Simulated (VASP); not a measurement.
## Lu: single point with PBE

The system is Lu.

```
Lu
1.0
     0.00000    3.69982    3.69982
     3.69982    0.00000    3.69982
     3.69982    3.69982    0.00000
Lu
2
Direct
  0.50000 0.50000 0.50000
  0.75000 0.75000 0.75000
```

The cell was generated, and may not be a known phase.

```yaml
Program: VASP 6.6.1
Task: single point
Functional: PBE
Potentials_or_basis: VASP PAW PBE potentials, release 64 (Lu)
Cutoff: 520 eV
k_mesh: 14 × 14 × 14
Occupations: gaussian, width 0.1 eV
Spin: no spin polarisation
```

| Item | Value |
| --- | --- |
| Pressure | -0.6 GPa |
| Band gap on the k mesh | zero (bands 25 and 26 overlap by 1.12 eV) |

Levels at points of the mesh, in eV from the Fermi level:
```tsv
k point	band 22	band 23	band 24	band 25	band 26	band 27	band 28	band 29
(0.00, 0.00, 0.00)	-5.88	-4.46	0.37	0.37	0.43	0.43	0.43	1.81
(0.50, 0.00, 0.00)	-5.89	-2.90	-1.00	0.23	0.29	0.29	0.64	0.64
(0.50, 0.50, 0.00)	-5.90	-1.57	-1.57	-0.53	-0.53	0.79	0.79	2.22
```

It took 27 min on 1 thread of Intel(R) Xeon(R) Platinum 8259CL CPU @ 2.50GHz (Skylake/Cascade Lake) (shared host), peak memory 0.45 GiB.

Caveat: spin-orbit coupling is left out, which moves the levels of the heavy elements.
